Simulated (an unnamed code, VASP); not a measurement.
## One calculation of Al3InN4, two programs

```
In Al N
1.0
     1.59976    2.77087    0.00000
    -0.01247    0.00720    5.19337
     4.84066   -2.79475   -0.01558
In Al N
1 3 4
Direct
  0.50000 0.00207 0.83679
  0.00000 0.99814 0.33321
  0.50000 0.50013 0.17346
  0.00000 0.50316 0.65929
  0.50000 0.41656 0.83525
  0.00000 0.37062 0.33164
  0.50000 0.86830 0.19385
  0.00000 0.86103 0.63651
```

Alike in both runs: functional PBEsol; k mesh 8 × 6 × 6; occupations gaussian, width 0.02 eV; no spin polarisation.

The unnamed code relaxed the structure, and its values are those at the end. VASP's run is a single point on that final structure, the one shown.

```csv
,VASP,unnamed code
version,VASP 6.6.1,unnamed code
potentials or method,"VASP PAW PBE potentials, release 64 (In_d, Al, N), cutoff 520 eV","scalar-relativistic, plane waves, PAW"
valence electrons in the cell,42,42
```

```csv
,VASP,unnamed code,unnamed code less VASP
gap on the k mesh at the Fermi level (eV),2.08,2.08,+0.004
least direct gap on the mesh (eV),2.08,2.08,+0.004
pressure (GPa),0.0,0.0,-0.03
rms of the force components (eV/Å),0.005,0.002,-0.0030
```

VASP's potentials were made for PBE, not for PBEsol. With one functional, cell and mesh, what is left measures potentials, basis and numerics.

Cost of the runs:

- unnamed code: 40 s of wall time on 2 threads of an Intel Xeon Platinum 8488C (Sapphire Rapids), started by `dft run input.yaml --threads 2 --pin off --max-ram 5120MiB --backend cpu --events-out ev --progress --plain --runs-dir out`.

Each time is that of a single run on a shared host, so it is rough. The unnamed code's time covers its whole relaxation, of 4 steps. The unnamed code was a development build. These times show the scale of the cost.
